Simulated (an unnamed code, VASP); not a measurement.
One calculation of BeCdS3, two programs

```
CELL_PARAMETERS angstrom
3.09185 1.78508 5.04897
-3.09185 1.78508 5.04897
0.00000 -3.57016 5.04897
ATOMIC_POSITIONS crystal
Be 0.50000 0.50000 0.50000
Be 0.00000 0.00000 0.00000
Cd 0.75000 0.75000 0.75000
Cd 0.25000 0.25000 0.25000
S 0.80118 0.25000 0.69882
S 0.69882 0.80118 0.25000
S 0.25000 0.69882 0.80118
S 0.19882 0.75000 0.30118
S 0.30118 0.19882 0.75000
S 0.75000 0.30118 0.19882
```

Alike in both runs: task single point; functional PBE; k mesh 4 × 4 × 4; occupations gaussian, width 0.1 eV; no spin polarisation.

|  | VASP | unnamed code |
| --- | --- | --- |
| version | VASP 6.6.1 | unnamed code |
| potentials or method | VASP PAW PBE potentials, release 64 (Be, Cd, S) | scalar-relativistic, plane waves, PAW |
| plane-wave cutoff (eV) | 520 | 420 |
| valence electrons in the cell | 64 | 80 |

```tsv
	VASP	unnamed code	unnamed code less VASP
gap on the k mesh at the Fermi level (eV)	none	none	-
pressure (GPa)	2.1	2.0	-0.11
traceless stress, the component that is largest in VASP (GPa)	0.80	0.82	+0.025
rms of the force components (eV/Å)	0.415	0.420	+0.0047
```

Atom by atom the forces differ by 0.005 eV/Å (rms over components). A gap of «none» marks a metal or a gap that the smearing closes. VASP's potentials hold 64 valence electrons a cell and the unnamed code's 80, so a difference there can come from the potentials and not from the codes.

Run times:

- unnamed code: 13 s of wall time on 1 thread of an Intel Xeon at 2.5 GHz (Skylake/Cascade Lake), started by `dft run input.yaml --threads 1 --pin off --max-ram 2560MiB --backend cpu --events-out ev --progress --plain --runs-dir out`.

Each time is that of a single run on a host shared with other jobs, which can slow it. A run may also have computed things that aren't shown. The unnamed code was a development build. These times show the scale of the cost.
